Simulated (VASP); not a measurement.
# Zn: relaxation of cell and atoms with PBEsol

Zn:

```xyz
2
Lattice="2.6648 0.0000 0.0000 -1.3324 2.3078 0.0000 0.0000 0.0000 4.9467" Properties=species:S:1:pos:R:3 pbc="T T T"
Zn    0.0000    1.5385    1.2367
Zn    1.3324    0.7693    3.7100
```

```
Program                : VASP 6.6.1
Task                   : relaxation of cell and atoms
Functional             : PBEsol
Potentials or basis    : VASP PAW PBE potentials, release 64 (Zn)
Cutoff                 : 500 eV
k mesh                 : 9 × 9 × 4
Occupations            : gaussian, width 0.1 eV
Spin                   : no spin polarisation
Dipole correction      : no
Further INCAR settings : ALGO = Normal; EDIFF = 1e-07; IBRION = 2; EDIFFG = -0.04; NSW = 90; ISIF = 3
```

* Relaxed volume: 14.10 Å³/atom
* Relaxed cell: a = 2.639 Å, b = 2.639 Å, c = 4.677 Å, α = 90.00°, β = 90.00°, γ = 120.00°
* Space group after relaxing (to 0.1 Å): P6_3/mmc (No. 194)
* Energy gained by relaxing: 25.8 meV/atom
* Ionic steps: 9
* Pressure after relaxing: 0.0 GPa
* Band gap on the k mesh: zero (bands 12 and 13 overlap by 3.21 eV)

Stress tensor (GPa, compression positive):
```
-0.01  0.00  0.00
 0.00 -0.01  0.00
 0.00  0.00  0.09
```

The path:
```
step  energy change (eV)  largest force (eV/Å)  pressure (GPa)  volume (Å³)
   1              0.0000                0.0000           -5.07        30.42
   2             -0.0364                0.0000            0.05        28.35
   3             -0.0364                0.0000            0.14        28.33
   4             -0.0455                0.0000            0.56        28.13
   5             -0.0450                0.0000            2.15        27.52
   6             -0.0465                0.0000            1.82        27.65
   7             -0.0503                0.0000            1.13        27.90
   8             -0.0513                0.0000           -0.40        28.36
   9             -0.0516                0.0000            0.02        28.21
```

Final structure:
```yaml
crystal:
  lattice:
    - [2.63920, 0.00000, 0.00000]
    - [-1.31960, 2.28562, 0.00000]
    - [0.00000, 0.00000, 4.67652]
  atoms:
    - { symbol: Zn, position: [0.33333, 0.66667, 0.25000] }
    - { symbol: Zn, position: [0.66667, 0.33333, 0.75000] }
```

Levels at points of the mesh, in eV from the Fermi level:
```csv
k point,band 8,band 9,band 10,band 11,band 12,band 13,band 14,band 15,band 16
"(0.00, 0.00, 0.00)",-7.55,-7.55,-7.25,-7.25,-3.87,-2.48,15.93,17.33,17.33
"(0.00, 0.00, 0.50)",-7.91,-7.36,-7.36,-7.36,-7.36,5.71,5.71,18.83,18.83
```

Wall time 92 s on 1 thread of Intel Xeon 8481C, with other jobs on the host, peak memory 0.15 GiB.

Caveat: the PAW data sets were made with another functional, which shifts forces and pressure a little.
